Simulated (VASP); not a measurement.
# BaPt4I (P4mm) in VASP: single point with PBE

Aim: the single point of BaPt4I with PBE.

Program: VASP 6.6.1. These are calculated values, not measurements. Logs are shortened: lines on timing, memory, paths and dates and some standing lists are left out, and cuts for length are marked.

## Step 1: The cell of the first run

It takes space group P4mm (No. 99, tetragonal). The conventional cell has a = 5.615 Å, b = 5.615 Å, c = 7.299 Å, α = 90.00°, β = 90.00°, γ = 90.00°. Within 4.0 Å of Ba (site symmetry 4mm) lie 4 Pt at 3.06 Å and 2 I at 3.59 to 3.71 Å. Within 3.4 Å of Pt (site symmetry m) lie 1 I at 2.57 Å and 4 Pt at 2.57 to 3.04 Å and 1 Ba at 3.06 Å. I (site symmetry 4mm) has 4 Pt at 2.57 Å within 3.4 Å.

The cell was generated, and may not be a known phase.

## Step 2: Single point, PBE

Contents of INCAR:

```
SYSTEM = BaPt4I
  PREC = Accurate
  ENCUT = 500
  EDIFF = 1E-6
  ISMEAR = 0
  SIGMA = 0.2
  LREAL = .False.
  LASPH = .True.
  NELM = 120
  ALGO = Normal
  ISIF = 2
  LWAVE = .False.
  LCHARG = .False.
  GGA = PE
  NBANDS = 38
  GGA_COMPAT = .False.
```

Contents of KPOINTS:

```
Automatic mesh
0
Gamma
  3 3 3
  0 0 0
```

Contents of POSCAR:

```
BaPt4I
1.0
    5.6151922442      0.0000000000      0.0000000000
    0.0000000000      5.6151922442      0.0000000000
    0.0000000000      0.0000000000      7.2991825456
Ba Pt I
1 4 1
Direct
    0.0000000000      0.0000000000      0.9361933769
    0.2709138233      0.2709138233      0.6372496382
    0.7290861767      0.7290861767      0.6372496382
    0.7290861767      0.2709138233      0.6372496382
    0.2709138233      0.7290861767      0.6372496382
    0.0000000000      0.0000000000      0.4441454404
```

Potentials or basis: VASP PAW PBE potentials, release 64 (Ba_sv, Pt, I).

Started as:

```sh
cat potpaw_PBE.64/Ba_sv/POTCAR potpaw_PBE.64/Pt/POTCAR potpaw_PBE.64/I/POTCAR > POTCAR
mpirun -np 1 vasp_std > vasp.out
```

OUTCAR:

```text
SYSTEM = BaPt4I
   PREC = Accurate
   ENCUT = 500
   EDIFF = 1E-6
   ISMEAR = 0
   LREAL = .False.
   LASPH = .True.
   NELM = 120
   ISIF = 2
   GGA = PE

 ion  position               nearest neighbor table
   1  0.000  0.000  0.936-   2 3.06   3 3.06   4 3.06   5 3.06   6 3.59   6 3.71
   2  0.271  0.271  0.637-   6 2.57   5 2.57   4 2.57   5 3.04   4 3.04   1 3.06
   3  0.729  0.729  0.637-   6 2.57   5 2.57   4 2.57   4 3.04   5 3.04   1 3.06
   4  0.729  0.271  0.637-   6 2.57   3 2.57   2 2.57   2 3.04   3 3.04   1 3.06
   5  0.271  0.729  0.637-   6 2.57   3 2.57   2 2.57   2 3.04   3 3.04   1 3.06
   6  0.000  0.000  0.444-   2 2.57   3 2.57   4 2.57   5 2.57   1 3.59   1 3.71

  LATTYP: Found a simple tetragonal cell.
 ALAT       =     5.6151922442
 C/A-ratio  =     1.2998989577

  Lattice vectors:

 A1 = (   5.6151922442,   0.0000000000,   0.0000000000)
 A2 = (   0.0000000000,   5.6151922442,   0.0000000000)
 A3 = (   0.0000000000,   0.0000000000,   7.2991825456)

Analysis of symmetry for initial positions (statically):
=====================================================================
 Subroutine PRICEL returns:
 Original cell was already a primitive cell.

 Routine SETGRP: Setting up the symmetry group for a
 simple tetragonal supercell.

 Subroutine GETGRP returns: Found  8 space group operations
 (whereof  8 operations were pure point group operations)
 out of a pool of 16 trial point group operations.

The static configuration has the point symmetry C_4v.

Analysis of symmetry for dynamics (positions and initial velocities):
=====================================================================
 Subroutine PRICEL returns:
 Original cell was already a primitive cell.

 Routine SETGRP: Setting up the symmetry group for a
 simple tetragonal supercell.

 Subroutine GETGRP returns: Found  8 space group operations
 (whereof  8 operations were pure point group operations)
 out of a pool of 16 trial point group operations.

The dynamic configuration has the point symmetry C_4v.

 Subroutine INISYM returns: Found  8 space group operations
 (whereof  8 operations are pure point group operations),
 and found     1 'primitive' translations

----------------------------------------------------------------------------------------

                                     Primitive cell

  volume of cell :     230.1460

  direct lattice vectors                    reciprocal lattice vectors
     5.615192244  0.000000000  0.000000000     0.178088293  0.000000000  0.000000000
     0.000000000  5.615192244  0.000000000     0.000000000  0.178088293  0.000000000
     0.000000000  0.000000000  7.299182546     0.000000000  0.000000000  0.137001643

  length of vectors
     5.615192244  5.615192244  7.299182546     0.178088293  0.178088293  0.137001643

  position of ions in fractional coordinates (direct lattice)
     0.000000000  0.000000000  0.936193377
     0.270913823  0.270913823  0.637249638
     0.729086177  0.729086177  0.637249638
     0.729086177  0.270913823  0.637249638
     0.270913823  0.729086177  0.637249638
     0.000000000  0.000000000  0.444145440

  ion indices of the primitive-cell ions
   primitive index   ion index
                 1           1
                 2           2
                 3           3
                 4           4
                 5           5
                 6           6

----------------------------------------------------------------------------------------

 KPOINTS: Automatic mesh

Automatic generation of k-mesh.
 Grid dimensions read from file:
 generate k-points for:    3    3    3

 Generating k-lattice:

  Cartesian coordinates                     Fractional coordinates (reciprocal lattice)
     0.059362764  0.000000000  0.000000000     0.333333333  0.000000000  0.000000000
     0.000000000  0.059362764  0.000000000     0.000000000  0.333333333  0.000000000
     0.000000000  0.000000000  0.045667214     0.000000000  0.000000000  0.333333333

  Length of vectors
     0.059362764  0.059362764  0.045667214

  Shift w.r.t. Gamma in fractional coordinates (k-lattice)
     0.000000000  0.000000000  0.000000000

 Subroutine IBZKPT returns following result:
 ===========================================

 Found      6 irreducible k-points:

 Following reciprocal coordinates:
            Coordinates               Weight
  0.000000  0.000000  0.000000      1.000000
  0.333333  0.000000  0.000000      4.000000
  0.333333  0.333333  0.000000      4.000000
  0.000000  0.000000  0.333333      2.000000
  0.333333  0.000000  0.333333      8.000000
  0.333333  0.333333  0.333333      8.000000
   k-points           NKPTS =      6   k-points in BZ     NKDIM =      6   number of bands    NBANDS=     38
   number of dos      NEDOS =    301   number of ions     NIONS =      6
   total plane-waves  NPLWV =  95256
   dimension x,y,z NGX =    42 NGY =   42 NGZ =   54
   dimension x,y,z NGXF=    84 NGYF=   84 NGZF=  108
   ions per type =               1   4   1
   NGX,Y,Z   is equivalent  to a cutoff of  12.43, 12.43, 12.30 a.u.
   NGXF,Y,Z  is equivalent  to a cutoff of  24.87, 24.87, 24.60 a.u.
 SYSTEM =  BaPt4I
   PREC   = accura    normal or accurate (medium, high low for compatibility)
   ISTART =      0    job   : 0-new  1-cont  2-samecut
   ICHARG =      2    charge: 1-file 2-atom 10-const
   ISPIN  =      1    spin polarized calculation?
   LNONCOLLINEAR =      F non collinear calculations
   LSORBIT =      F    spin-orbit coupling
   LASPH  =      T    aspherical Exc in radial PAW
   ENCUT  =  500.0 eV  36.75 Ry    6.06 a.u.  10.24 10.24 13.31*2*pi/ulx,y,z
   NELM   =    120;   NELMIN=  2; NELMDL= -5     # of ELM steps
   EDIFF  = 0.1E-05   stopping-criterion for ELM
   LREAL  =      F    real-space projection
   EDIFFG = 0.1E-04   stopping-criterion for IOM
   NSW    =      0    number of steps for IOM
   IBRION =     -1    ionic relax: 0-MD 1-quasi-New 2-CG
   NFREE  =      0    steps in history (QN), initial steepest desc. (CG)
   ISIF   =      2    stress and relaxation
   ISYM   =      2    0-nonsym 1-usesym 2-fastsym
   POTIM  = 0.5000    time-step for ionic-motion
   TEBEG  =    0.0;   TEEND  =   0.0 temperature during run
   PSTRESS=    0.0 pullay stress
   NELECT =      57.0000    total number of electrons
   NUPDOWN=      -1.0000    fix difference up-down
   EMIN   =  10.00;   EMAX   =-10.00  energy-range for DOS
   EFERMI =   0.00;   METHOD = LEGACY
   ISMEAR =     0;   SIGMA  =   0.20  broadening in eV -4-tet -1-fermi 0-gaus
   EFERMI_NEDOS =   21; number of points for ismear=-14 and -15
   IALGO  =     38    algorithm
   IMIX   =      4    mixing-type and parameters
     AMIX     =   0.40;   BMIX     =  1.00
     AMIX_MAG =   1.60;   BMIX_MAG =  1.00
  volume/ion in A,a.u.               =      38.36       258.85
  Fermi-wavevector in a.u.,A,eV,Ry     =   1.028092  1.942812 14.380991  1.056973
  Thomas-Fermi vector in A             =   2.162071
   LORBIT       =      0    0 simple, 1 ext, 2 COOP (PROOUT), +10 PAW based schemes
   GGA     = PE    functional components
   LHFCALC =     F    Hartree Fock is set to
   AEXX    =    0.0000 exact exchange contribution
   IVDW    =     0    specifies the selected vdW correction
   LEPSILON=     F    determine dielectric tensor
   LRPA    =     F    only Hartree local field effects (RPA)
 non-spin polarized calculation
 Gauss-broadening in eV      SIGMA  =   0.20
  energy-cutoff  :      500.00
  volume of cell :      230.15
 maximum number of plane-waves:      5868
 NGX is ok and might be reduce to    42

 number of electron      57.0000000 magnetization

 Free energy of the ion-electron system (eV)
  ---------------------------------------------------
  ext. energy  EPLUGINS =         0.00000000
  ---------------------------------------------------
  free energy    TOTEN  =       -26.86845138 eV

  energy without entropy =      -26.83991759  energy(sigma->0) =      -26.85418449

 E-fermi :   3.2373     XC(G=0):  -7.6897

 val. band max:        2.8266762917   @ k =   0.3333   0.3333   0.0000
 cond. band min:       3.3531709935   @ k =   0.3333   0.0000   0.0000
 fundamental gap:      0.5264947018
 Fermi energy:         3.2373451943

 k-point     1 :       0.0000    0.0000    0.0000
  band No.  band energies     occupation
      1     -25.1693      2.00000
      2     -12.4888      2.00000
      3     -10.6388      2.00000
      4     -10.4468      2.00000
      5     -10.4468      2.00000
      6      -3.7750      2.00000
[... 30 lines left out ...]
     37       6.5595      0.00000
     38       6.8274      0.00000

 k-point     2 :       0.3333    0.0000    0.0000
  band No.  band energies     occupation
      1     -25.1689      2.00000
      2     -12.4641      2.00000
      3     -10.6333      2.00000
      4     -10.4653      2.00000
      5     -10.4440      2.00000
      6      -4.0712      2.00000
[... 30 lines left out ...]
     37       6.8907      0.00000
     38       6.9965      0.00000

 k-point     3 :       0.3333    0.3333    0.0000
  band No.  band energies     occupation
      1     -25.1685      2.00000
      2     -12.4445      2.00000
      3     -10.6289      2.00000
      4     -10.4620      2.00000
      5     -10.4615      2.00000
      6      -3.7195      2.00000
[... 30 lines left out ...]
     37       7.2291      0.00000
     38       7.5918      0.00000

 k-point     4 :       0.0000    0.0000    0.3333
  band No.  band energies     occupation
      1     -25.1692      2.00000
      2     -12.5487      2.00000
      3     -10.5112      2.00000
      4     -10.4461      2.00000
      5     -10.4461      2.00000
      6      -4.0399      2.00000
[... 30 lines left out ...]
     37       6.8713      0.00000
     38       6.8713      0.00000

 k-point     5 :       0.3333    0.0000    0.3333
  band No.  band energies     occupation
      1     -25.1688      2.00000
      2     -12.5240      2.00000
      3     -10.5076      2.00000
      4     -10.4644      2.00000
      5     -10.4434      2.00000
      6      -4.1013      2.00000
[... 30 lines left out ...]
     37       6.7037      0.00000
     38       7.0443      0.00000

 k-point     6 :       0.3333    0.3333    0.3333
  band No.  band energies     occupation
      1     -25.1684      2.00000
      2     -12.5044      2.00000
      3     -10.5045      2.00000
      4     -10.4612      2.00000
      5     -10.4608      2.00000
      6      -3.7476      2.00000
[... 30 lines left out ...]
     37       7.0973      0.00000
     38       7.5203      0.00000

------------------------ aborting loop because EDIFF is reached ----------------------------------------

  FORCE on cell =-STRESS in cart. coord.  units (eV):
  Direction    XX          YY          ZZ          XY          YZ          ZX
  --------------------------------------------------------------------------------------
  -------------------------------------------------------------------------------------
  Total       -0.0908245     -0.0908245      1.1451126      0.0000000      0.0000000     -0.0000000
  in kB       -0.6322807     -0.6322807      7.9717796      0.0000000      0.0000000     -0.0000000
  external PRESSURE =       2.2357394 kB  Pullay stress =       0.0000000 kB

 VOLUME and BASIS-vectors are now :
 -----------------------------------------------------------------------------
  energy-cutoff  :      500.00
  volume of cell :      230.15
      direct lattice vectors                 reciprocal lattice vectors
     5.615192244  0.000000000  0.000000000     0.178088293  0.000000000  0.000000000
     0.000000000  5.615192244  0.000000000     0.000000000  0.178088293  0.000000000
     0.000000000  0.000000000  7.299182546     0.000000000  0.000000000  0.137001643

 POSITION                                       TOTAL-FORCE (eV/Angst)
 -----------------------------------------------------------------------------------
      0.00000      0.00000      6.83345        -0.000000      0.000000      0.342413
      1.52123      1.52123      4.65140         0.034633      0.034633     -0.074509
      4.09396      4.09396      4.65140        -0.034633     -0.034633     -0.074509
      4.09396      1.52123      4.65140        -0.034633      0.034633     -0.074509
      1.52123      4.09396      4.65140         0.034633     -0.034633     -0.074509
      0.00000      0.00000      3.24190        -0.000000      0.000000     -0.044379
 -----------------------------------------------------------------------------------
    total drift:                                0.000000     -0.000000     -0.000778

  FREE ENERGIE OF THE ION-ELECTRON SYSTEM (eV)
  ---------------------------------------------------
  free  energy   TOTEN  =       -26.8684513832 eV

  energy  without entropy=      -26.8399175886  energy(sigma->0) =      -26.85418449
```

It took 70 s on 1 thread of Intel Xeon (Emerald Rapids), shared host; peak memory 0.32 GiB.

What came out:

- Free energy: -26.8685 eV
- Pressure: 0.2 GPa
- Largest force: 0.342 eV/Å
- Band gap on the k mesh: zero (an odd number of electrons rules out a gap without spin polarisation)

Forces in eV/Å, atoms in the order of the input:
```
Ba   0.000  0.000  0.342
Pt   0.035  0.035 -0.075
Pt  -0.035 -0.035 -0.075
Pt  -0.035  0.035 -0.075
Pt   0.035 -0.035 -0.075
I    0.000  0.000 -0.044
```

Caveat: the k points lie up to 0.37 Å⁻¹ apart, too coarse for converged energies and pressures of a metal; spin-orbit coupling is left out, which moves the levels of the heavy elements.

The gap in the log of VASP goes by the Fermi energy; the results here count the filled bands.